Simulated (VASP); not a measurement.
# Li (P6_3/mmc) in VASP: further runs, part 2 of 2

VASP 6.6.1. The steps go on from the part before.

### 3 Relaxation of shape and atoms at fixed volume, PBEsol

This run uses another cell than the first one, of 10.12 Å³/atom.

Contents of INCAR:

```
SYSTEM = Li
PREC = Accurate ; ENCUT = 600
EDIFF = 1E-6 ; ISMEAR = -1
SIGMA = 0.1 ; LREAL = .FALSE.
LASPH = .TRUE. ; NELM = 60
ALGO = Normal ; ISIF = 4
LWAVE = .FALSE. ; LCHARG = .FALSE.
GGA = PS ; IBRION = 2
NSW = 50 ; EDIFFG = -0.005
```

Contents of KPOINTS:

```
Automatic mesh
0
G
  14 14 8
  0 0 0
```

Contents of POSCAR:

```
Li
1.0
    2.4267844211      0.0000000000      0.0000000000
   -1.2133922106      2.1016569582      0.0000000000
    0.0000000000      0.0000000000      3.9672377059
Li
2
Direct
    0.3333333333      0.6666666667      0.2500000000
    0.6666666667      0.3333333333      0.7500000000
```

Potentials or basis: VASP PAW PBE potentials, release 64 (Li_sv).

Run with:

```console
cat potpaw_PBE.64/Li_sv/POTCAR > POTCAR
mpirun -np 1 vasp_std > vasp.out
```

OUTCAR:

```text
SYSTEM = Li
   PREC = Accurate
   ENCUT = 600
   EDIFF = 1E-6
   ISMEAR = -1
   LREAL = .FALSE.
   LASPH = .TRUE.
   NELM = 60
   ISIF = 4
   GGA = PS
   IBRION = 2
   NSW = 50
   EDIFFG = -0.005

 ion  position               nearest neighbor table
   1  0.333  0.667  0.250-   2 2.43   2 2.43   2 2.43   2 2.43   2 2.43   2 2.43
   2  0.667  0.333  0.750-   1 2.43   1 2.43   1 2.43   1 2.43   1 2.43   1 2.43

  LATTYP: Found a hexagonal cell.
 ALAT       =     2.4267844211
 C/A-ratio  =     1.6347713754

  Lattice vectors:

 A1 = (   2.4267844211,   0.0000000000,   0.0000000000)
 A2 = (  -1.2133922106,   2.1016569582,   0.0000000000)
 A3 = (   0.0000000000,   0.0000000000,   3.9672377059)

Analysis of symmetry for initial positions (statically):
=====================================================================
 Subroutine PRICEL returns:
 Original cell was already a primitive cell.

 Routine SETGRP: Setting up the symmetry group for a
 hexagonal supercell.

 Subroutine GETGRP returns: Found 24 space group operations
 (whereof 12 operations were pure point group operations)
 out of a pool of 24 trial point group operations.

The static configuration has the point symmetry D_3d.
 The point group associated with its full space group is D_6h.

Analysis of symmetry for dynamics (positions and initial velocities):
=====================================================================
 Subroutine PRICEL returns:
 Original cell was already a primitive cell.

 Routine SETGRP: Setting up the symmetry group for a
 hexagonal supercell.

 Subroutine GETGRP returns: Found 24 space group operations
 (whereof 12 operations were pure point group operations)
 out of a pool of 24 trial point group operations.

The dynamic configuration has the point symmetry D_3d.
 The point group associated with its full space group is D_6h.

 Subroutine INISYM returns: Found 24 space group operations
 (whereof 12 operations are pure point group operations),
 and found     1 'primitive' translations

----------------------------------------------------------------------------------------

                                     Primitive cell

  volume of cell :      20.2340

  direct lattice vectors                    reciprocal lattice vectors
     2.426784421  0.000000000  0.000000000     0.412067916  0.237907522  0.000000000
    -1.213392211  2.101656958  0.000000000     0.000000000  0.475815045  0.000000000
     0.000000000  0.000000000  3.967237706     0.000000000  0.000000000  0.252064553

  length of vectors
     2.426784421  2.426784421  3.967237706     0.475815045  0.475815045  0.252064553

  position of ions in fractional coordinates (direct lattice)
     0.333333333  0.666666667  0.250000000
     0.666666667  0.333333333  0.750000000

  ion indices of the primitive-cell ions
   primitive index   ion index
                 1           1
                 2           2

----------------------------------------------------------------------------------------

[... 52 lines left out ...]
   number of dos      NEDOS =    301   number of ions     NIONS =      2
   total plane-waves  NPLWV =  12800
   dimension x,y,z NGX =    20 NGY =   20 NGZ =   32
   dimension x,y,z NGXF=    40 NGYF=   40 NGZF=   64
   ions per type =               2
   NGX,Y,Z   is equivalent  to a cutoff of  13.70, 13.70, 13.41 a.u.
   NGXF,Y,Z  is equivalent  to a cutoff of  27.40, 27.40, 26.82 a.u.
 SYSTEM =  Li
   PREC   = accura    normal or accurate (medium, high low for compatibility)
   ISTART =      0    job   : 0-new  1-cont  2-samecut
   ICHARG =      2    charge: 1-file 2-atom 10-const
   ISPIN  =      1    spin polarized calculation?
   LNONCOLLINEAR =      F non collinear calculations
   LSORBIT =      F    spin-orbit coupling
   LASPH  =      T    aspherical Exc in radial PAW
   ENCUT  =  600.0 eV  44.10 Ry    6.64 a.u.   4.85  4.85  7.92*2*pi/ulx,y,z
   NELM   =     60;   NELMIN=  2; NELMDL= -5     # of ELM steps
   EDIFF  = 0.1E-05   stopping-criterion for ELM
   LREAL  =      F    real-space projection
   EDIFFG = -.5E-02   stopping-criterion for IOM
   NSW    =     50    number of steps for IOM
   IBRION =      2    ionic relax: 0-MD 1-quasi-New 2-CG
   NFREE  =      1    steps in history (QN), initial steepest desc. (CG)
   ISIF   =      4    stress and relaxation
   ISYM   =      2    0-nonsym 1-usesym 2-fastsym
   POTIM  = 0.5000    time-step for ionic-motion
   TEBEG  =    0.0;   TEEND  =   0.0 temperature during run
   PSTRESS=    0.0 pullay stress
   NELECT =       6.0000    total number of electrons
   NUPDOWN=      -1.0000    fix difference up-down
   EMIN   =  10.00;   EMAX   =-10.00  energy-range for DOS
   EFERMI =   0.00;   METHOD = LEGACY
   ISMEAR =    -1;   SIGMA  =   0.10  broadening in eV -4-tet -1-fermi 0-gaus
   EFERMI_NEDOS =   21; number of points for ismear=-14 and -15
   IALGO  =     38    algorithm
   IMIX   =      4    mixing-type and parameters
     AMIX     =   0.40;   BMIX     =  1.00
     AMIX_MAG =   1.60;   BMIX_MAG =  1.00
  volume/ion in A,a.u.               =      10.12        68.27
  Fermi-wavevector in a.u.,A,eV,Ry     =   1.091687  2.062989 16.215160  1.191781
  Thomas-Fermi vector in A             =   2.227937
   LORBIT       =      0    0 simple, 1 ext, 2 COOP (PROOUT), +10 PAW based schemes
   GGA     = PS    functional components
   LHFCALC =     F    Hartree Fock is set to
   AEXX    =    0.0000 exact exchange contribution
   IVDW    =     0    specifies the selected vdW correction
   LEPSILON=     F    determine dielectric tensor
   LRPA    =     F    only Hartree local field effects (RPA)
 conjugate gradient relaxation of ions
 non-spin polarized calculation
  energy-cutoff  :      600.00
  volume of cell :       20.23
 maximum number of plane-waves:       688
 NGX is ok and might be reduce to    20

--------------------------------------- Ionic step        1  -------------------------------------------

 number of electron       6.0000005 magnetization

 Free energy of the ion-electron system (eV)
  ---------------------------------------------------
  ext. energy  EPLUGINS =         0.00000000
  ---------------------------------------------------
  free energy    TOTEN  =        -2.81145362 eV

  energy without entropy =       -2.78656931  energy(sigma->0) =       -2.79901147

------------------------ aborting loop because EDIFF is reached ----------------------------------------

  FORCE on cell =-STRESS in cart. coord.  units (eV):
  Direction    XX          YY          ZZ          XY          YZ          ZX
  --------------------------------------------------------------------------------------
  -------------------------------------------------------------------------------------
  Total        3.7458849      3.7458849      3.7694505     -0.0000000      0.0000000      0.0000000
  in kB      296.6086127    296.6086127    298.4745952     -0.0000000      0.0000000      0.0000000
  external PRESSURE =     297.2306069 kB  Pullay stress =       0.0000000 kB
[... 59 lines left out ...]
--------------------------------------- Ionic step        3  -------------------------------------------

 number of electron       6.0000005 magnetization

 Free energy of the ion-electron system (eV)
  ---------------------------------------------------
  ext. energy  EPLUGINS =         0.00000000
  ---------------------------------------------------
  free energy    TOTEN  =        -2.81147844 eV

  energy without entropy =       -2.78651645  energy(sigma->0) =       -2.79899744

 E-fermi :   3.2260     XC(G=0):  -8.9564

 val. band max:        3.1554070892   @ k =   0.5000   0.0000   0.2500
 cond. band min:       3.2641844578   @ k =   0.0714   0.0714   0.0000
 fundamental gap:      0.1087773686
 Fermi energy:         3.2260416211

 k-point     1 :       0.0000    0.0000    0.0000
  band No.  band energies     occupation
      1     -41.8681      2.00000
      2     -41.6423      2.00000
      3      -0.8224      2.00000
      4       2.7504      1.98295
      5       9.3986      0.00000
      6      23.1807      0.00000
      7      23.1807      0.00000
[... 221 lines left out ...]
 k-point    24 :       0.3571    0.2857    0.0000
  band No.  band energies     occupation
      1     -41.5966      2.00000
      2     -41.5795      2.00000
      3       4.5774      0.00000
      4       6.5837      0.00000
      5       7.6315      0.00000
      6      12.4107      0.00000
      7      12.9803      0.00000

 [... further k-points ...]

------------------------ aborting loop because EDIFF is reached ----------------------------------------

  FORCE on cell =-STRESS in cart. coord.  units (eV):
  Direction    XX          YY          ZZ          XY          YZ          ZX
  --------------------------------------------------------------------------------------
  -------------------------------------------------------------------------------------
  Total        3.7502232      3.7502232      3.7594200     -0.0000000     -0.0000000      0.0000000
  in kB      296.9521298    296.9521298    297.6803601     -0.0000000     -0.0000000      0.0000000
  external PRESSURE =     297.1948733 kB  Pullay stress =       0.0000000 kB
[... 17 lines left out ...]
  FREE ENERGIE OF THE ION-ELECTRON SYSTEM (eV)
  ---------------------------------------------------
  free  energy   TOTEN  =        -2.8114784393 eV

  energy  without entropy=       -2.7865164492  energy(sigma->0) =       -2.79899744

 reached required accuracy - stopping structural energy minimisation
```

Run time: 11 s. Hardware: 1 thread of Intel Xeon 8481C, shared host; peak memory 0.14 GiB.

What came out:

* Free energy: -2.8115 eV
* Energy gained by relaxing: 0.0 meV/atom
* Ionic steps: 3
* Pressure after relaxing: 29.7 GPa
* Band gap on the k mesh: zero (bands 3 and 4 overlap by 5.55 eV)

Final structure:
```yaml
crystal:
  lattice:
    - [2.42495, 0.00000, 0.00000]
    - [-1.21247, 2.10007, 0.00000]
    - [0.00000, 0.00000, 3.97325]
  atoms:
    - { symbol: Li, position: [0.33333, 0.66667, 0.25000] }
    - { symbol: Li, position: [0.66667, 0.33333, 0.75000] }
```

Caveat: the cutoff is under 1.25 times the usual one of these potentials, so pressure, stress and relaxed cells hold a basis-set (Pulay) error; the PAW data sets were made with another functional, which shifts forces and pressure a little.

### 4 Single point, PBEsol (17.81 Å³/atom)

This run uses another cell than the first one, of 17.81 Å³/atom.

Contents of INCAR:

```
SYSTEM = Li
PREC = Accurate
ENCUT = 520
EDIFF = 1E-6
ISMEAR = -1
SIGMA = 0.1
LREAL = .FALSE.
LASPH = .TRUE.
NELM = 80
ALGO = Normal
ISIF = 2
LWAVE = .FALSE.
LCHARG = .TRUE.
GGA = PS
LELF = .TRUE.
LVHAR = .TRUE.
NBANDS = 10
```

Contents of KPOINTS:

```
regular mesh
0
G
  14 14 8
  0 0 0
```

Contents of POSCAR:

```
Li
1.0
    2.9300076499      0.0000000000      0.0000000000
   -1.4650038249      2.5374610581      0.0000000000
    0.0000000000      0.0000000000      4.7898926357
Li
2
Direct
    0.3333333333      0.6666666667      0.2500000000
    0.6666666667      0.3333333333      0.7500000000
```

Run with:

```console
cat potpaw_PBE.64/Li_sv/POTCAR > POTCAR
mpirun -np 1 vasp_std > vasp.out
```

It took 13 s on 1 thread of Intel Xeon 8481C, shared host; peak memory 0.16 GiB.

The run converged. Its results:

- Free energy: -3.9202 eV
- Band gap on the k mesh: zero (bands 3 and 4 overlap by 4.59 eV)

Levels at points of the mesh, in eV from the Fermi level:
```csv
k point,band 1,band 2,band 3,band 4,band 5,band 6,band 7
"(0.00, 0.00, 0.00)",-45.68,-45.65,-3.70,-0.07,3.39,13.66,13.66
"(0.50, 0.00, 0.00)",-45.65,-45.64,-0.11,1.22,5.09,6.30,6.96
"(0.00, 0.00, 0.50)",-45.67,-45.67,-2.54,-2.54,8.74,8.74,14.67
"(0.50, 0.00, 0.50)",-45.64,-45.64,0.71,0.71,3.97,3.97,10.74
```

Caveat: the cutoff is under 1.25 times the usual one of these potentials, so pressure, stress and relaxed cells hold a basis-set (Pulay) error; the PAW data sets were made with another functional, which shifts forces and pressure a little.

### 5 Relaxation of shape and atoms at fixed volume, PBEsol

This run uses another cell than the first one, of 17.81 Å³/atom.

Contents of INCAR:

```
PREC = Accurate
ENCUT = 600
EDIFF = 1E-6
ISMEAR = -1
SIGMA = 0.1
LREAL = F
LASPH = T
NELM = 80
ALGO = Normal
ISIF = 4
LWAVE = F
LCHARG = F
GGA = PS
IBRION = 2
NSW = 50
EDIFFG = -0.005
```

Contents of KPOINTS:

```
regular mesh
0
Gamma
  14 14 8
```

POSCAR is that of step 4.

Run with:

```console
cat potpaw_PBE.64/Li_sv/POTCAR > POTCAR
mpirun -np 1 vasp_std > vasp.out
```

Run time: 11 s. Hardware: 1 thread of Intel Xeon 8481C, shared host; peak memory 0.17 GiB.

Results (log left out):

```
Free energy             : -3.9214 eV
Pressure after relaxing : 2.0 GPa
Band gap on the k mesh  : zero (bands 3 and 4 overlap by 4.59 eV)
```

Final structure:
```
Li
1.0
     2.93001    0.00000    0.00000
    -1.46500    2.53746    0.00000
     0.00000    0.00000    4.78989
Li
2
Cartesian
  0.0000 1.6916 1.1975
  1.4650 0.8458 3.5924
```

Levels at points of the mesh, in eV from the Fermi level:
```csv
k point,band 1,band 2,band 3,band 4,band 5,band 6
"(0.00, 0.00, 0.00)",-45.68,-45.65,-3.70,-0.07,3.39,13.66
"(0.50, 0.00, 0.00)",-45.65,-45.64,-0.11,1.22,5.09,6.31
"(0.00, 0.00, 0.50)",-45.66,-45.66,-2.54,-2.54,8.74,8.74
"(0.50, 0.00, 0.50)",-45.64,-45.64,0.71,0.71,3.97,3.97
```

Caveat: the cutoff is under 1.25 times the usual one of these potentials, so pressure, stress and relaxed cells hold a basis-set (Pulay) error; the PAW data sets were made with another functional, which shifts forces and pressure a little.

### 6 Relaxation of shape and atoms at fixed volume, PBEsol

This run uses another cell than the first one, of 11.74 Å³/atom.

Contents of INCAR:

```
SYSTEM = Li
PREC     = Accurate       ! precision mode
ENCUT    = 600            ! plane-wave cutoff, eV
EDIFF    = 1E-6           ! SCF threshold, eV
ISMEAR   = -1             ! smearing method
SIGMA    = 0.1            ! smearing width, eV
LREAL    = .False.        ! projectors in reciprocal space
LASPH    = .True.         ! aspherical terms in the spheres
NELM     = 80             ! most SCF steps
ALGO     = Normal         ! electronic algorithm
ISIF     = 4              ! what is computed and relaxed
LWAVE    = .False.        ! write WAVECAR
LCHARG   = .False.        ! write CHGCAR
GGA      = PS             ! functional
IBRION   = 2              ! ionic algorithm
NSW      = 50             ! ionic steps
EDIFFG   = -0.005         ! ionic threshold
```

Contents of KPOINTS:

```
Automatic mesh
0
Gamma
  14 14 8
  0 0 0
```

Contents of POSCAR:

```
Li
1.0
    2.5498650408      0.0000000000      0.0000000000
   -1.2749325204      2.2082479016      0.0000000000
    0.0000000000      0.0000000000      4.1684463798
Li
2
Direct
    0.3333333333      0.6666666667      0.2500000000
    0.6666666667      0.3333333333      0.7500000000
```

Potentials or basis: VASP PAW PBE potentials, release 64 (Li_sv).

Run with:

```console
cat potpaw_PBE.64/Li_sv/POTCAR > POTCAR
mpirun -np 1 vasp_std > vasp.out
```

It took 19 s on 1 thread of Intel Xeon (Emerald Rapids), shared host; peak memory 0.14 GiB.

Results (log left out):

| Item | Value |
| --- | --- |
| Free energy | -3.2938 eV |
| Energy gained by relaxing | 0.0 meV/atom |
| Ionic steps | 2 |
| Pressure after relaxing | 18.2 GPa |
| Band gap on the k mesh | zero (bands 3 and 4 overlap by 5.32 eV) |

Stress tensor (GPa, compression positive):
```
18.13  0.00  0.00
 0.00 18.13  0.00
 0.00  0.00 18.23
```

Final structure:
```
Li
1.0
     2.54948    0.00000    0.00000
    -1.27474    2.20792    0.00000
     0.00000    0.00000    4.16970
Li
2
Direct
  0.33333 0.66667 0.25000
  0.66667 0.33333 0.75000
```

Levels at points of the mesh, in eV from the Fermi level:
```tsv
k point	band 1	band 2	band 3	band 4	band 5	band 6
(0.00, 0.00, 0.00)	-45.17	-45.03	-4.04	-0.33	5.30	18.09
(0.50, 0.00, 0.00)	-45.03	-44.98	-0.28	1.85	6.55	8.03
(0.00, 0.00, 0.50)	-45.10	-45.10	-2.81	-2.81	11.68	11.68
(0.50, 0.00, 0.50)	-45.01	-45.01	0.72	0.72	5.76	5.76
```

Caveat: the cutoff is under 1.25 times the usual one of these potentials, so pressure, stress and relaxed cells hold a basis-set (Pulay) error; the PAW data sets were made with another functional, which shifts forces and pressure a little.

### 7 Summary

```tsv
task	cell	cutoff (eV)	gap on the mesh (eV)	pressure (GPa)
single point	a = 3.058, b = 3.058, c = 4.998 Å, angles 90.0, 90.0, 120.0°, 2 atoms	520	none	-
relaxation of shape and atoms at fixed volume	relaxed from a = 2.427, b = 2.427, c = 3.967 Å, angles 90.0, 90.0, 120.0°, 2 atoms	600	none	29.7
single point	a = 2.930, b = 2.930, c = 4.790 Å, angles 90.0, 90.0, 120.0°, 2 atoms	520	none	-
relaxation of shape and atoms at fixed volume	relaxed from a = 2.930, b = 2.930, c = 4.790 Å, angles 90.0, 90.0, 120.0°, 2 atoms	600	none	2.0
relaxation of shape and atoms at fixed volume	relaxed from a = 2.550, b = 2.550, c = 4.168 Å, angles 90.0, 90.0, 120.0°, 2 atoms	600	none	18.2
```

Alike in all rows: level PBEsol; potentials or basis VASP PAW PBE potentials, release 64 (Li_sv); no spin polarisation; k mesh 14 × 14 × 8; smearing fermi-dirac 0.1 eV.

Caveats: the cutoff is under 1.25 times the usual one of these potentials, so pressure, stress and relaxed cells hold a basis-set (Pulay) error; the PAW data sets were made with another functional, which shifts forces and pressure a little.

Absolute energies hang on the potentials; compare differences alone.

The gap in the log of VASP goes by the Fermi energy; the results here count the filled bands.